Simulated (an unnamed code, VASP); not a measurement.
SiC in VASP and in the unnamed code

```
Si C
1.0
     2.98663    0.00000    0.00000
    -1.49331    2.58650    0.00000
     0.00000    0.00000   20.14600
Si C
8 8
Cartesian
  0.0000 1.7243 5.0386
  1.4933 0.8622 15.1116
  0.0000 1.7243 12.5913
  1.4933 0.8622 2.5183
  0.0000 0.0000 0.0020
  0.0000 0.0000 10.0750
  0.0000 1.7243 17.6313
  1.4933 0.8622 7.5583
  0.0000 1.7243 19.5197
  1.4933 0.8622 9.4467
  0.0000 0.0000 1.8911
  0.0000 0.0000 11.9641
  0.0000 1.7243 6.9327
  1.4933 0.8622 17.0057
  0.0000 1.7243 14.4793
  1.4933 0.8622 4.4063
```

Change from the starting cell: x and y stretched by -3 %.

Alike in both runs: task electric field gradients; functional PBE; k mesh 11 × 11 × 2; occupations fermi-dirac, width 0.02 eV; no spin polarisation.

|  | VASP | unnamed code |
| --- | --- | --- |
| version | VASP 6.6.1 | unnamed code |
| potentials or method | VASP PAW PBE potentials, release 64 (Si, C) | plane-wave PAW, scalar-relativistic |
| plane-wave cutoff (eV) | 520 | 420 |
| valence electrons in the cell | 64 | 64 |

```csv
,VASP,unnamed code,unnamed code less VASP
gap on the k mesh at the Fermi level (eV),1.73,1.73,+0.003
pressure (GPa),19.2,19.3,+0.06
"traceless stress, the component that is largest in VASP (GPa)",-13.23,-13.14,+0.093
rms of the force components (eV/Å),0.219,0.219,-0.0003
size of Vzz on the site where it differs most (V/Å²),10.0,9.3,-0.73
```

Atom by atom the forces differ by 0.004 eV/Å (rms over components).

Time and hardware:

|  | VASP | unnamed code |
| --- | --- | --- |
| wall time | not given | 59 s |
| run on | 1 core | 1 thread |
| processor | Intel Xeon 8259CL | Arm Neoverse N1 |
| launch command | `mpirun -np 1 vasp_std > vasp.out` | `dft run input.yaml --threads 1 --pin off --max-ram 2560MiB --backend cpu --events-out ev --progress --plain --runs-dir out` |

Each time is that of a single run on a host shared with other jobs, which can slow it. A time includes anything else that the run computed. The unnamed code was a development build.
